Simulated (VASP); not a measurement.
Set up this calculation in VASP 6.6.1, as the native input.

```yaml
Task: single point
Functional: revPBE
Dispersion: D4
Potentials_or_basis: VASP PAW PBE potentials, release 64 (Rb_sv)
Cutoff: 500 eV
k_mesh: 7 × 7 × 7
Occupations: tetrahedron
Spin: no spin polarisation
Dipole_correction: no
Further_INCAR_settings: ALGO = Normal; EDIFF = 1e-06; NBANDS = 10
```

The structure of Rb lies in POSCAR:

```
Rb
1.0
   -2.9545118600      2.9545118600      2.7308451950
    2.9545118600     -2.9545118600      2.7308451950
    2.9545118600      2.9545118600     -2.7308451950
Rb
1
Direct
    0.0000000000      0.0000000000      0.0000000000
```

The input as run:

INCAR

```
PREC = Accurate
ENCUT = 500
EDIFF = 1E-6
ISMEAR = -5
SIGMA = 0.1
LREAL = F
LASPH = T
NELM = 120
ALGO = Normal
ISIF = 2
LWAVE = F
LCHARG = F
GGA = RE
IVDW = 13
NBANDS = 10
GGA_COMPAT = F
```

KPOINTS

```
regular mesh
0
Gamma
  7 7 7
```

Potentials or basis: VASP PAW PBE potentials, release 64 (Rb_sv).

Run with:

```console
$ cat potpaw_PBE.64/Rb_sv/POTCAR > POTCAR
$ mpirun -np 1 vasp_std > vasp.out
```

Results of the run:

```yaml
Pressure: 0.0 GPa
Band_gap_on_the_k_mesh: zero (an odd number of electrons rules out a gap without spin polarisation)
Dispersion_energy_per_atom: -0.081 eV
```

Caveat: the PAW data sets were made with another functional, which shifts forces and pressure a little; tetrahedron occupations give inexact forces and stress in metals.

Run time: 23 s on 1 thread of AMD EPYC 7R43 64-Core Processor (Zen 3) (shared host), peak memory 0.18 GiB.
